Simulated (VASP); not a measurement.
# BN (I-4m2) in VASP: notebook

The runs below take BN through relaxation of the atoms, single point, with LDA.

All numbers are computed with VASP 6.6.1; they aren't measurements. Logs are shortened: lines on timing, memory, paths and dates and some standing lists are left out, and cuts for length are marked.

### Step 1. The cell of the first run

It takes space group I-4m2 (No. 119, tetragonal). Conventional cell: a = 2.557 Å, b = 2.557 Å, c = 3.558 Å, α = 90.00°, β = 90.00°, γ = 90.00°. B (site symmetry -4m2) has 4 N at 1.56 Å within 2.1 Å. N (site symmetry -4m2) has 4 B at 1.56 Å within 2.1 Å.

### Step 2. Relaxation of the atoms, LDA (strained cell)

INCAR

```
SYSTEM = BN
ALGO = Normal
EDIFF = 1E-7
EDIFFG = -0.002
ENCUT = 520
GGA_COMPAT = .FALSE.
IBRION = 2
ISIF = 2
ISMEAR = 0
LASPH = .TRUE.
LCHARG = .FALSE.
LREAL = .FALSE.
LWAVE = .FALSE.
NELM = 120
NELMIN = 4
NSW = 60
PREC = Accurate
SIGMA = 0.02
```

KPOINTS

```
k-points
0
G
  10 10 10
  0 0 0
```

POSCAR

```
BN
1.0
    0.0000000000      1.8078035174      1.7791650459
    1.8078035174      0.0000000000      1.7791650459
    1.8078035174      1.8078035174      0.0000000000
B N
1 1
Direct
    0.0000000000      0.0000000000      0.0000000000
    0.2500000000      0.2500000000      0.2500000000
```

Potentials or basis: VASP PAW LDA potentials, release 64 (B, N).

On the command line:

```console
$ cat potpaw_LDA.64/B/POTCAR potpaw_LDA.64/N/POTCAR > POTCAR
$ mpirun -np 1 vasp_std > vasp.out
```

OUTCAR:

```text
SYSTEM = BN
   EDIFF = 1E-7
   EDIFFG = -0.002
   ENCUT = 520
   IBRION = 2
   ISIF = 2
   ISMEAR = 0
   LASPH = .TRUE.
   LREAL = .FALSE.
   NELM = 120
   NELMIN = 4
   NSW = 60
   PREC = Accurate

 ion  position               nearest neighbor table
   1  0.000  0.000  0.000-   2 1.56   2 1.56   2 1.56   2 1.56
   2  0.250  0.250  0.250-   1 1.56   1 1.56   1 1.56   1 1.56

  LATTYP: Found a body centered tetragonal cell.
 ALAT       =     2.5566202524
 C/A-ratio  =     1.3918101793

  Lattice vectors:

 A1 = (   0.0000000000,  -1.8078035174,  -1.7791650459)
 A2 = (   0.0000000000,   1.8078035174,  -1.7791650459)
 A3 = (   1.8078035174,   0.0000000000,   1.7791650459)

Analysis of symmetry for initial positions (statically):
=====================================================================
 Subroutine PRICEL returns:
 Original cell was already a primitive cell.

 Routine SETGRP: Setting up the symmetry group for a
 body centered tetragonal supercell.

 Subroutine GETGRP returns: Found  8 space group operations
 (whereof  8 operations were pure point group operations)
 out of a pool of 16 trial point group operations.

The static configuration has the point symmetry D_2d.

Analysis of symmetry for dynamics (positions and initial velocities):
=====================================================================
 Subroutine PRICEL returns:
 Original cell was already a primitive cell.

 Routine SETGRP: Setting up the symmetry group for a
 body centered tetragonal supercell.

 Subroutine GETGRP returns: Found  8 space group operations
 (whereof  8 operations were pure point group operations)
 out of a pool of 16 trial point group operations.

The dynamic configuration has the point symmetry D_2d.

 Subroutine INISYM returns: Found  8 space group operations
 (whereof  8 operations are pure point group operations),
 and found     1 'primitive' translations

----------------------------------------------------------------------------------------

                                     Primitive cell

  volume of cell :      11.6292

  direct lattice vectors                    reciprocal lattice vectors
     0.000000000  1.807803517  1.779165046    -0.276578729  0.276578729  0.281030701
     1.807803517  0.000000000  1.779165046     0.276578729 -0.276578729  0.281030701
     1.807803517  1.807803517  0.000000000     0.276578729  0.276578729 -0.281030701

  length of vectors
     2.536450634  2.536450634  2.556620252     0.481632476  0.481632476  0.481632476

  position of ions in fractional coordinates (direct lattice)
     0.000000000  0.000000000  0.000000000
     0.250000000  0.250000000  0.250000000

  ion indices of the primitive-cell ions
   primitive index   ion index
                 1           1
                 2           2

----------------------------------------------------------------------------------------

 KPOINTS: k-points

Automatic generation of k-mesh.
 Grid dimensions read from file:
 generate k-points for:   10   10   10

 Generating k-lattice:

  Cartesian coordinates                     Fractional coordinates (reciprocal lattice)
    -0.027657873  0.027657873  0.028103070     0.100000000  0.000000000  0.000000000
     0.027657873 -0.027657873  0.028103070     0.000000000  0.100000000  0.000000000
     0.027657873  0.027657873 -0.028103070     0.000000000  0.000000000  0.100000000

  Length of vectors
     0.048163248  0.048163248  0.048163248

  Shift w.r.t. Gamma in fractional coordinates (k-lattice)
     0.000000000  0.000000000  0.000000000

 Subroutine IBZKPT returns following result:
 ===========================================

 Found    102 irreducible k-points:

 Following reciprocal coordinates:
            Coordinates               Weight
  0.000000  0.000000  0.000000      1.000000
  0.100000  0.000000  0.000000      8.000000
  0.200000  0.000000  0.000000      8.000000
  0.300000  0.000000  0.000000      8.000000
  0.400000  0.000000  0.000000      8.000000
  0.500000  0.000000  0.000000      4.000000
[... 16 lines left out ...]
  0.300000  0.300000  0.000000      2.000000
  0.400000  0.300000  0.000000      8.000000
 [... further k-points ...]
   k-points           NKPTS =    102   k-points in BZ     NKDIM =    102   number of bands    NBANDS=      8
   number of dos      NEDOS =    301   number of ions     NIONS =      2
   total plane-waves  NPLWV =   8000
   dimension x,y,z NGX =    20 NGY =   20 NGZ =   20
   dimension x,y,z NGXF=    40 NGYF=   40 NGZF=   40
   ions per type =               1   1
   NGX,Y,Z   is equivalent  to a cutoff of  13.11, 13.11, 13.01 a.u.
   NGXF,Y,Z  is equivalent  to a cutoff of  26.22, 26.22, 26.01 a.u.
 SYSTEM =  BN
   PREC   = accura    normal or accurate (medium, high low for compatibility)
   ISTART =      0    job   : 0-new  1-cont  2-samecut
   ICHARG =      2    charge: 1-file 2-atom 10-const
   ISPIN  =      1    spin polarized calculation?
   LNONCOLLINEAR =      F non collinear calculations
   LSORBIT =      F    spin-orbit coupling
   LASPH  =      T    aspherical Exc in radial PAW
   ENCUT  =  520.0 eV  38.22 Ry    6.18 a.u.   4.72  4.72  4.75*2*pi/ulx,y,z
   NELM   =    120;   NELMIN=  4; NELMDL= -5     # of ELM steps
   EDIFF  = 0.1E-06   stopping-criterion for ELM
   LREAL  =      F    real-space projection
   EDIFFG = -.2E-02   stopping-criterion for IOM
   NSW    =     60    number of steps for IOM
   IBRION =      2    ionic relax: 0-MD 1-quasi-New 2-CG
   NFREE  =      1    steps in history (QN), initial steepest desc. (CG)
   ISIF   =      2    stress and relaxation
   ISYM   =      2    0-nonsym 1-usesym 2-fastsym
   POTIM  = 0.5000    time-step for ionic-motion
   TEBEG  =    0.0;   TEEND  =   0.0 temperature during run
   PSTRESS=    0.0 pullay stress
   NELECT =       8.0000    total number of electrons
   NUPDOWN=      -1.0000    fix difference up-down
   EMIN   =  10.00;   EMAX   =-10.00  energy-range for DOS
   EFERMI =   0.00;   METHOD = LEGACY
   ISMEAR =     0;   SIGMA  =   0.02  broadening in eV -4-tet -1-fermi 0-gaus
   EFERMI_NEDOS =   21; number of points for ismear=-14 and -15
   IALGO  =     38    algorithm
   IMIX   =      4    mixing-type and parameters
     AMIX     =   0.40;   BMIX     =  1.00
     AMIX_MAG =   1.60;   BMIX_MAG =  1.00
  volume/ion in A,a.u.               =       5.81        39.24
  Fermi-wavevector in a.u.,A,eV,Ry     =   1.445180  2.730994 28.416381  2.088545
  Thomas-Fermi vector in A             =   2.563391
   LORBIT       =      0    0 simple, 1 ext, 2 COOP (PROOUT), +10 PAW based schemes
   GGA     = CA    functional components
   LHFCALC =     F    Hartree Fock is set to
   AEXX    =    0.0000 exact exchange contribution
   IVDW    =     0    specifies the selected vdW correction
   LEPSILON=     F    determine dielectric tensor
   LRPA    =     F    only Hartree local field effects (RPA)
 conjugate gradient relaxation of ions
 non-spin polarized calculation
 Gauss-broadening in eV      SIGMA  =   0.02
  energy-cutoff  :      520.00
  volume of cell :       11.63
 maximum number of plane-waves:       331
   NGX =  9   NGY =  9   NGZ =  9

 number of electron       7.9999999 magnetization

 Free energy of the ion-electron system (eV)
  ---------------------------------------------------
  ext. energy  EPLUGINS =         0.00000000
  ---------------------------------------------------
  free energy    TOTEN  =       -19.40863710 eV

  energy without entropy =      -19.40863710  energy(sigma->0) =      -19.40863710

 E-fermi :   7.8865     XC(G=0): -13.1795

 val. band max:        7.6886063182   @ k =   0.0000   0.0000   0.0000
 cond. band min:      11.7592578039   @ k =   0.5000   0.5000   0.0000
 fundamental gap:      4.0706514857
 Fermi energy:         7.8865082268

 k-point     1 :       0.0000    0.0000    0.0000
  band No.  band energies     occupation
      1     -12.6615      2.00000
      2       7.5323      2.00000
      3       7.5323      2.00000
      4       7.6886      2.00000
      5      16.2670      0.00000
      6      16.3802      0.00000
      7      16.3802      0.00000
      8      18.2750      0.00000

 k-point     2 :       0.1000    0.0000    0.0000
  band No.  band energies     occupation
      1     -12.4144      2.00000
      2       6.3073      2.00000
      3       7.2631      2.00000
      4       7.3886      2.00000
      5      16.5935      0.00000
      6      16.7663      0.00000
      7      16.7802      0.00000
      8      19.0097      0.00000

 k-point     3 :       0.2000    0.0000    0.0000
  band No.  band energies     occupation
      1     -11.6861      2.00000
      2       3.5772      2.00000
      3       6.6599      2.00000
      4       6.8223      2.00000
      5      17.0970      0.00000
      6      17.5459      0.00000
      7      17.5797      0.00000
      8      20.5601      0.00000

 k-point     4 :       0.3000    0.0000    0.0000
  band No.  band energies     occupation
      1     -10.5299      2.00000
      2       0.5865      2.00000
      3       6.0507      2.00000
      4       6.2548      2.00000
      5      17.5079      0.00000
      6      18.0650      0.00000
      7      18.2121      0.00000
      8      21.8369      0.00000

 k-point     5 :       0.4000    0.0000    0.0000
  band No.  band energies     occupation
      1      -9.1359      2.00000
      2      -2.0192      2.00000
      3       5.6315      2.00000
      4       5.8661      2.00000
      5      17.7615      0.00000
      6      18.1648      0.00000
      7      18.4453      0.00000
      8      22.5401      0.00000
[... 177 lines left out ...]
 k-point    22 :      -0.2000    0.2000    0.0000
  band No.  band energies     occupation
      1     -10.1734      2.00000
      2       1.4637      2.00000
      3       3.3413      2.00000
      4       6.1414      2.00000
      5      17.9322      0.00000
      6      18.5323      0.00000
      7      19.2397      0.00000
      8      21.5580      0.00000

 k-point    23 :       0.3000    0.3000    0.0000
  band No.  band energies     occupation
      1      -9.7739      2.00000
      2       2.5462      2.00000
      3       3.7236      2.00000
      4       3.7236      2.00000
      5      13.5448      0.00000
      6      18.2460      0.00000
      7      22.3226      0.00000
      8      22.3226      0.00000

 k-point    24 :       0.4000    0.3000    0.0000
  band No.  band energies     occupation
      1      -8.7227      2.00000
      2       0.8803      2.00000
      3       2.9635      2.00000
      4       3.2961      2.00000
      5      13.4656      0.00000
      6      18.0196      0.00000
      7      23.1411      0.00000
      8      23.1601      0.00000

 [... further k-points ...]

------------------------ aborting loop because EDIFF is reached ----------------------------------------

  FORCE on cell =-STRESS in cart. coord.  units (eV):
  Direction    XX          YY          ZZ          XY          YZ          ZX
  --------------------------------------------------------------------------------------
  -------------------------------------------------------------------------------------
  Total       -0.5462373     -0.5462373      0.1610716      0.0000000     -0.0000000      0.0000000
  in kB      -75.2563602    -75.2563602     22.1911979      0.0000000     -0.0000000      0.0000000
  external PRESSURE =     -42.7738408 kB  Pullay stress =       0.0000000 kB

 VOLUME and BASIS-vectors are now :
 -----------------------------------------------------------------------------
  energy-cutoff  :      520.00
  volume of cell :       11.63
      direct lattice vectors                 reciprocal lattice vectors
     0.000000000  1.807803517  1.779165046    -0.276578729  0.276578729  0.281030701
     1.807803517  0.000000000  1.779165046     0.276578729 -0.276578729  0.281030701
     1.807803517  1.807803517  0.000000000     0.276578729  0.276578729 -0.281030701

 POSITION                                       TOTAL-FORCE (eV/Angst)
 -----------------------------------------------------------------------------------
      0.00000      0.00000      0.00000        -0.000000     -0.000000      0.000000
      0.90390      0.90390      0.88958         0.000000      0.000000     -0.000000
 -----------------------------------------------------------------------------------
    total drift:                               -0.000001     -0.000001      0.000001

  FREE ENERGIE OF THE ION-ELECTRON SYSTEM (eV)
  ---------------------------------------------------
  free  energy   TOTEN  =       -19.4086370965 eV

  energy  without entropy=      -19.4086370965  energy(sigma->0) =      -19.40863710

 reached required accuracy - stopping structural energy minimisation
```

It took 11 s on 1 thread of Intel Xeon 8481C, shared host; peak memory 0.12 GiB.

What came out:

```yaml
Free_energy: -19.4086 eV
Pressure_after_relaxing: -4.3 GPa
Band_gap_on_the_k_mesh: 4.07 eV (least direct gap 8.58 eV)
```

Final structure:
```xyz
2
Lattice="0.0000 1.8078 1.7792 1.8078 0.0000 1.7792 1.8078 1.8078 0.0000" Properties=species:S:1:pos:R:3 pbc="T T T"
B     0.0000    0.0000    0.0000
N     0.9039    0.9039    0.8896
```

Levels at points of the mesh, in eV from the valence-band top:
```csv
k point,band 2,band 3,band 4,band 5,band 6,band 7
"(0.00, 0.00, 0.00)",-0.16,-0.16,0.00,8.58,8.69,8.69
"(0.50, 0.00, 0.00)",-10.96,-2.20,-1.96,10.14,10.45,10.80
"(0.50, 0.50, 0.00)",-8.93,-5.25,-5.25,4.07,8.88,17.86
"(0.50, 0.00, 0.50)",-9.17,-5.03,-5.03,4.35,9.26,17.68
```

Caveat: the cell differs from its parent crystal (strained cell). A k mesh can miss the band edges.

(Continued in part 2 of 2.)
